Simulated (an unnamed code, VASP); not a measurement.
**One calculation of TiH, two programs**

```
Ti H
1.0
     0.00000    2.05162    2.05162
     2.14743    0.00000    2.05162
     2.14743    2.05162    0.00000
Ti H
1 1
Direct
  0.99905 0.00095 0.00095
  0.54533 0.45467 0.45467
```

Change from the starting cell: mode 4 frozen in at -0.186 Å, normal strain along x +0.0467.

Alike in both runs: task single point; functional LDA; k mesh 18 × 18 × 18; occupations gaussian, width 0.15 eV; no spin polarisation.

|  | VASP | unnamed code |
| --- | --- | --- |
| version | VASP 6.6.1 | unnamed code |
| potentials or method | VASP PAW LDA potentials, release 64 (Ti_sv, H) | scalar-relativistic, plane waves, PAW |
| plane-wave cutoff (eV) | 520 | 520 |
| valence electrons in the cell | 13 | 13 |

|  | VASP | unnamed code | unnamed code less VASP |
| --- | --- | --- | --- |
| gap on the k mesh at the Fermi level (eV) | none | none | - |
| pressure (GPa) | -5.5 | -5.7 | -0.13 |
| traceless stress, the component that is largest in VASP (GPa) | 5.26 | 5.25 | -0.011 |
| rms of the force components (eV/Å) | 0.215 | 0.212 | -0.0023 |

LDA's correlation is that of Perdew and Zunger in VASP and of Perdew and Wang (1992) in the unnamed code. Atom by atom the forces differ by 0.002 eV/Å (rms over components). A gap of «none» marks a metal or a gap that the smearing closes.

Cost of the runs:

- unnamed code: 4.3 s of wall time on 1 thread of an AMD EPYC 9R45 (Zen 5), started by `dft run input.yaml --threads 1 --pin off --max-ram 2048MiB --backend cpu --events-out ev --progress --plain --runs-dir out`.

Each time is that of a single run on a shared host, so it is rough. A run may also have computed things that aren't shown. The unnamed code was a development build.
